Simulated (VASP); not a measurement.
Input of a VASP 6.6.1 run:

Contents of INCAR:

```
SYSTEM = BaF2
PREC = Accurate
ENCUT = 600
EDIFF = 1E-6
ISMEAR = 0
SIGMA = 0.02
LREAL = .False.
LASPH = .True.
NELM = 120
ALGO = Normal
ISIF = 2
LWAVE = .False.
LCHARG = .False.
GGA = PE
NBANDS = 19
GGA_COMPAT = .False.
```

Contents of KPOINTS:

```
regular mesh
0
Gamma
  6 6 6
  0 0 0
```

POSCAR

```
BaF2
1.0
    0.0000000000      3.1230009548      3.1230009548
    3.1230009548      0.0000000000      3.1230009548
    3.1230009548      3.1230009548      0.0000000000
Ba F
1 2
Direct
    0.0000000000      0.0000000000      0.0000000000
    0.2500000000      0.2500000000      0.2500000000
    0.7500000000      0.7500000000      0.7500000000
```

Potentials or basis: VASP PAW PBE potentials, release 64 (Ba_sv, F).

The run is started by

```console
$ cat potpaw_PBE.64/Ba_sv/POTCAR potpaw_PBE.64/F/POTCAR > POTCAR
$ mpirun -np 1 vasp_std > vasp.out
```

(1) Estimate the pressure.

(2) Estimate the band gap on the k mesh.

Results:

(1) 0.9 GPa.

(2) 6.68 eV, indirect (least direct gap 6.73 eV).

Caveat: spin-orbit coupling is left out, which moves the levels of the heavy elements.

Run time: the PBE single point behind this (3 atoms in its input) took 19 s of wall time on one MPI rank of Intel Xeon 6975P-C. The host was shared with other jobs, which can slow a run.
